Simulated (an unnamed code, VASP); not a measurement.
**One calculation of MgO, two programs**

File INCAR:

```
SYSTEM = MgO
PREC = Accurate ; ENCUT = 520
EDIFF = 1E-6 ; ISMEAR = 0
SIGMA = 0.05 ; LREAL = .FALSE.
LASPH = .TRUE. ; NELM = 100
ALGO = Normal ; ISIF = 2
LWAVE = .FALSE. ; LCHARG = .FALSE.
GGA = CA ; NBANDS = 36
```

The input KPOINTS:

```
Automatic mesh
0
G
  4 4 4
  0 0 0
```

POSCAR

```
MgO
1.0
    5.5230736673      0.0000000000      0.0000000000
    0.0000000000      5.5230736673      0.0000000000
    0.0000000000      0.0000000000      5.5230736673
Mg O
6 6
Direct
    0.2500000000      0.0054680047      0.5000000000
    0.0000000000      0.4945319953      0.2500000000
    0.5000000000      0.7500000000      0.0000000000
    0.7500000000      0.0054680047      0.5000000000
    0.0000000000      0.4945319953      0.7500000000
    0.5000000000      0.2500000000      0.0000000000
    0.2500000000      0.5249150480      0.0000000000
    0.5000000000     -0.0249150480      0.2500000000
    0.0000000000      0.7500000000      0.5000000000
    0.7500000000      0.5249150480      0.0000000000
    0.5000000000     -0.0249150480      0.7500000000
    0.0000000000      0.2500000000      0.5000000000
```

Input for the unnamed code:

```yaml
crystal:
  lattice:
    - [5.5230736673, 0.0, 0.0]
    - [0.0, 5.5230736673, 0.0]
    - [0.0, 0.0, 5.5230736673]
  atoms:
    - { symbol: Mg, position: [0.25, 0.0054680047, 0.5] }
    - { symbol: Mg, position: [0.0, 0.4945319953, 0.25] }
    - { symbol: Mg, position: [0.5, 0.75, 0.0] }
    - { symbol: Mg, position: [0.75, 0.0054680047, 0.5] }
    - { symbol: Mg, position: [0.0, 0.4945319953, 0.75] }
    - { symbol: Mg, position: [0.5, 0.25, 0.0] }
    - { symbol: O, position: [0.25, 0.524915048, 0.0] }
    - { symbol: O, position: [0.5, -0.024915048, 0.25] }
    - { symbol: O, position: [0.0, 0.75, 0.5] }
    - { symbol: O, position: [0.75, 0.524915048, 0.0] }
    - { symbol: O, position: [0.5, -0.024915048, 0.75] }
    - { symbol: O, position: [0.0, 0.25, 0.5] }
basis:
  ecutwfc: 520.0
kpoints:
  mp_grid: { grid: [4, 4, 4] }
hamiltonian:
  xc: lda
  pseudopotentials: { kind: paw, paw: { folder: soft_1 } }
scf:
  occupations: { method: gaussian, width: 0.05 }
output:
  forces: true
  stress: true
  eigenvalues: true
```

Change from the starting cell: mode 14 frozen in at -0.029 Å and mode 24 at +0.115 Å (largest displacements).

Alike in both runs: task single point; functional LDA; k mesh 4 × 4 × 4; occupations gaussian, width 0.05 eV; no spin polarisation.

|  | VASP | unnamed code |
| --- | --- | --- |
| version | VASP 6.6.1 | unnamed code |
| potentials or method | VASP PAW LDA potentials, release 64 (Mg, O), cutoff 520 eV | scalar-relativistic, plane waves, PAW |
| valence electrons in the cell | 48 | 96 |

```csv
,VASP,unnamed code,unnamed code less VASP
gap on the k mesh at the Fermi level (eV),2.70,2.71,+0.012
least direct gap on the mesh (eV),2.70,2.71,+0.012
pressure (GPa),-0.1,0.6,+0.67
"traceless stress, the component that is largest in VASP (GPa)",-0.41,-0.43,-0.013
rms of the force components (eV/Å),0.772,0.754,-0.0183
```

LDA's correlation is that of Perdew and Zunger in VASP and of Perdew and Wang (1992) in the unnamed code. Atom by atom the forces differ by 0.019 eV/Å (rms over components). VASP's potentials hold 48 valence electrons a cell and the unnamed code's 96, so a difference there can come from the potentials and not from the codes.

How long it took:

|  | unnamed code | VASP |
| --- | --- | --- |
| wall time | 6.4 s | not given |
| run on | 4 threads | 1 core |
| processor | Arm Neoverse V1 | Intel Xeon Platinum 8559C (Emerald Rapids) |
| launch command | `dft run input.yaml --threads 4 --pin off --max-ram 8192MiB --backend cpu --events-out ev --progress --plain --runs-dir out` | `mpirun -np 1 vasp_std > vasp.out` |

Each run was timed once on a shared host, so it is rough. A time includes anything else that the run computed. The unnamed code was a development build.
